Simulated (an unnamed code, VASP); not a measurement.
## HfO2: VASP beside the unnamed code

```
CELL_PARAMETERS angstrom
5.24651 0.00000 0.00000
0.00000 5.03037 0.00000
0.00000 0.00000 5.05930
ATOMIC_POSITIONS crystal
Hf 0.03251 0.26702 0.24109
Hf 0.46749 0.26702 0.74109
Hf 0.53251 0.73298 0.24109
Hf 0.96749 0.73298 0.74109
O 0.36703 0.07001 0.38077
O 0.13297 0.07001 0.88077
O 0.73217 0.46109 0.49114
O 0.76783 0.46109 0.99114
O 0.26783 0.53891 0.99114
O 0.23217 0.53891 0.49114
O 0.86703 0.92999 0.38077
O 0.63297 0.92999 0.88077
```

Alike in both runs: task single point; functional PBE; k mesh 6 × 6 × 6; no spin polarisation.

|  | VASP | unnamed code |
| --- | --- | --- |
| version | VASP 6.6.1 | unnamed code |
| potentials or method | VASP PAW PBE potentials, release 64 (Hf_pv, O) | plane waves, PAW |
| plane-wave cutoff (eV) | 520 | 420 |
| occupations | gaussian, width 0.01 eV | fixed |
| valence electrons in the cell | 88 | 152 |

VASP gave:

- gap on the k mesh at the Fermi level (eV): 4.39
- pressure (GPa): 2.5
- traceless stress, the component that is largest in VASP (GPa): 0.10
- rms of the force components (eV/Å): 0.016

**Question.** What did the unnamed code give for the same quantities?

**Answer.** gap on the k mesh at the Fermi level (eV): 4.44; pressure (GPa): 5.8; traceless stress, the component that is largest in VASP (GPa): 0.11; rms of the force components (eV/Å): 0.027.

Atom by atom the forces differ by 0.027 eV/Å (rms over components). VASP's potentials hold 88 valence electrons a cell and the unnamed code's 152, so a difference there can come from the potentials and not from the codes.

Spin-orbit coupling is off throughout.

Cost of the runs:

|  | VASP | unnamed code |
| --- | --- | --- |
| wall time | not given | 54 s |
| run on | 1 core | 2 threads |
| processor | Intel Xeon 8259CL | Arm Neoverse V1 |
| launch command | `mpirun -np 1 vasp_std > vasp.out` | `dft run input.yaml --threads 2 --pin off --max-ram 3686MiB --backend cpu --events-out ev --progress --plain --runs-dir out` |

Each time is that of a single run on a host shared with other jobs, which can slow it. A run may also have computed things that aren't shown. The unnamed code was a development build. These times show the scale of the cost.
